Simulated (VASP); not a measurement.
Wanted: the native input for a VASP 6.6.1 run.

```yaml
Task: single point
Functional: PBE
Potentials_or_basis: VASP PAW PBE potentials, release 64 (Mo_sv, Se, S)
Cutoff: 400 eV
k_mesh: 12 × 12 × 1
Occupations: gaussian, width 0.02 eV
Spin: no spin polarisation
Dipole_correction: yes
Further_INCAR_settings: ALGO = Normal; EDIFF = 1e-06; NBANDS = 20; NELMDL = -8
```

The structure of MoSeS lies in POSCAR:

```
MoSeS
1.0
    3.2837374670      0.0000000000      0.0000000000
   -1.6418687340      2.8438000660      0.0000000000
    0.0000000000      0.0000000000     26.4200311960
Mo Se S
1 1 1
Direct
    0.0000000000      0.0000000000      0.5033068129
    0.3333333333      0.6666666667      0.4392503443
    0.3333333333      0.6666666667      0.5607496557
```

One way to write it, as run:

INCAR

```
SYSTEM = MoSeS
PREC = Accurate ; ENCUT = 400
EDIFF = 1E-6 ; ISMEAR = 0
SIGMA = 0.02 ; LREAL = .FALSE.
LASPH = .TRUE. ; NELM = 120
ALGO = Normal ; ISIF = 2
LWAVE = .FALSE. ; LCHARG = .FALSE.
LDIPOL = .TRUE. ; IDIPOL = 3
DIPOL = 0.5 0.5 0.501 ; GGA = PE
NBANDS = 20 ; GGA_COMPAT = .FALSE.
NELMDL = -8
```

KPOINTS

```
regular mesh
0
G
  12 12 1
  0 0 0
```

Potentials or basis: VASP PAW PBE potentials, release 64 (Mo_sv, Se, S).

Run with:

```bash
$ cat potpaw_PBE.64/Mo_sv/POTCAR potpaw_PBE.64/Se/POTCAR potpaw_PBE.64/S/POTCAR > POTCAR
$ mpirun -np 1 vasp_std > vasp.out
```

It gave:

- Largest force: 0.045 eV/Å
- Band gap on the k mesh: 1.35 eV (least direct gap 1.47 eV)

Run time: 2.6 min on 1 thread of Intel Xeon 8481C (shared host), peak memory 0.32 GiB.
